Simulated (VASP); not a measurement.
ZrFe5Co14:

```
Co Fe Zr
1.0
     6.04499   -0.05876   -0.22165
    -0.05876    6.48541   -0.02456
    -0.22165   -0.02456    6.07087
Co Fe Zr
14 5 1
Direct
  0.71684 0.10821 0.16268
  0.90604 0.54177 0.73091
  0.84842 0.80745 0.47171
  0.39004 0.30363 0.20619
  0.74557 0.42657 0.36247
  0.61739 0.46685 0.00589
  0.28132 0.79334 0.60356
  0.49262 0.73782 0.25910
  0.61177 0.77115 0.79805
  0.87754 0.65239 0.11751
  0.71929 0.17341 0.78978
  0.97481 0.93036 0.83630
  0.51848 0.07289 0.49147
  0.47585 0.44545 0.58907
  0.16140 0.95607 0.19041
  0.33702 0.10288 0.88884
  0.25221 0.68695 0.95420
  0.02700 0.33124 0.07792
  0.16297 0.60938 0.30769
  0.03932 0.19262 0.53204
```

Base run:

```yaml
Program: VASP 6.6.1
Functional: PBE
Potentials_or_basis: VASP PAW PBE potentials, release 64 (Co, Fe, Zr_sv)
Cutoff: 400 eV
k_mesh: 1 × 1 × 1, shifted
Occupations: fermi-dirac, width 0.162 eV
Spin: no spin polarisation
```

Its results: pressure -4.4 GPa; largest force 4.265 eV/Å.

**Question.** The run is repeated on the same cell with these changes: cutoff from 400 eV to 520 eV; further incar settings from LREAL = Auto; ALGO = Normal; EDIFF = 1e-06; NBANDS = 105; ISYM = -1 to LREAL = Auto; ALGO = Normal; EDIFF = 1e-06; NBANDS = 105; ISYM = 0. What comes out?

**Answer.** Pressure -3.9 GPa; largest force 4.269 eV/Å.

Caveats: some runs use coarse meshes; the atoms stand as in a frame of molecular dynamics; the run has no spin polarisation.

Timing: of two timed runs behind this (PBE single point; inputs of 20 atoms), the shorter needed 2.3 min of wall time and the longer 2.7 min, on one MPI rank of AMD EPYC 7R43 (Zen 3) or Intel Xeon 6975P-C (Granite Rapids). Launch command: `mpirun -np 1 vasp_std > vasp.out`. The hosts were shared with other jobs, which can slow a run.
